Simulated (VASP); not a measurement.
A run of VASP 6.6.1 is set up as follows.

Contents of INCAR:

```
SYSTEM = ZrC
PREC = Accurate ; ENCUT = 600
EDIFF = 1E-6 ; ISMEAR = -1
SIGMA = 0.05 ; LREAL = .FALSE.
LASPH = .TRUE. ; NELM = 120
ALGO = Normal ; ISIF = 2
LWAVE = .FALSE. ; LCHARG = .FALSE.
GGA = PS ; NBANDS = 24
GGA_COMPAT = .FALSE.
```

File KPOINTS:

```
Automatic mesh
0
G
  10 10 6
  0 0 0
```

Contents of POSCAR:

```
ZrC
1.0
    3.0559769070      0.0000000000      0.0000000000
   -1.5279884535      2.6465536348      0.0000000000
    0.0000000000      0.0000000000      5.4934148975
Zr C
2 2
Direct
    0.0000000000      0.0000000000      0.0000000000
    0.0000000000      0.0000000000      0.5000000000
    0.3333333333      0.6666666667      0.2500000000
    0.6666666667      0.3333333333      0.7500000000
```

Potentials or basis: VASP PAW PBE potentials, release 64 (Zr_sv, C).

The run is started by

```bash
$ cat potpaw_PBE.64/Zr_sv/POTCAR potpaw_PBE.64/C/POTCAR > POTCAR
$ mpirun -np 1 vasp_std > vasp.out
```

Problem. Predict the band gap on the k mesh.

Solution. Zero (bands 16 and 17 overlap by 1.86 eV).

Problem. Predict the pressure.

Solution. 56.4 GPa.

Stress tensor (GPa, compression positive):
```
56.34  0.00  0.00
 0.00 56.34  0.00
 0.00  0.00 56.49
```

Caveat: the cell stands under pressure; the PAW data sets were made with another functional, which shifts forces and pressure a little.

Time and hardware: the PBEsol single point behind this (4 atoms in its input) needed 78 s of wall time on one MPI rank of Intel Xeon 8259CL. The host was shared with other jobs.
